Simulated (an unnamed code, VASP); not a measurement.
## Cs4H: VASP beside the unnamed code

```
Cs H
1.0
     0.00000    6.97962    6.97962
     6.97962    0.00000    6.97962
     6.97962    6.97962    0.00000
Cs H
4 1
Direct
  0.62609 0.12174 0.62609
  0.62609 0.62609 0.62609
  0.12174 0.62609 0.62609
  0.62609 0.62609 0.12174
  0.00000 0.00000 0.00000
```

Alike in both runs: functional PBE; k mesh 6 × 6 × 6; occupations gaussian, width 0.1 eV; no spin polarisation.

The unnamed code relaxed the structure, and its values are those at the end. VASP's run is a single point on that final structure, the one shown.

|  | VASP | unnamed code |
| --- | --- | --- |
| version | VASP 6.6.1 | unnamed code |
| potentials or method | VASP PAW PBE potentials, release 64 (Cs_sv, H) | scalar-relativistic, plane waves, PAW |
| plane-wave cutoff (eV) | 520 | 420 |
| valence electrons in the cell | 37 | 37 |

```tsv
	VASP	unnamed code	unnamed code less VASP
gap on the k mesh at the Fermi level (eV)	none	none	-
pressure (GPa)	0.0	0.0	+0.01
```

A gap of «none» marks a metal or a gap that the smearing closes. The functional is the same, so the differences come from potentials, cutoffs and numerics.

Neither program's run includes spin-orbit coupling.

How long it took:

|  | VASP | unnamed code |
| --- | --- | --- |
| wall time | not given | 47 s |
| run on | 1 core | 1 thread |
| processor | virtual AMD Turin | AMD EPYC 7B13 (Zen 3) |
| launch command | `mpirun -np 1 vasp_std > vasp.out` | `dft run input.yaml --threads 1 --pin off --max-ram 2560MiB --backend cpu --events-out ev --progress --plain --runs-dir out` |

Each run was timed once on a shared host, so it is rough. The unnamed code's time covers its whole relaxation, of 2 steps. The unnamed code was a development build.
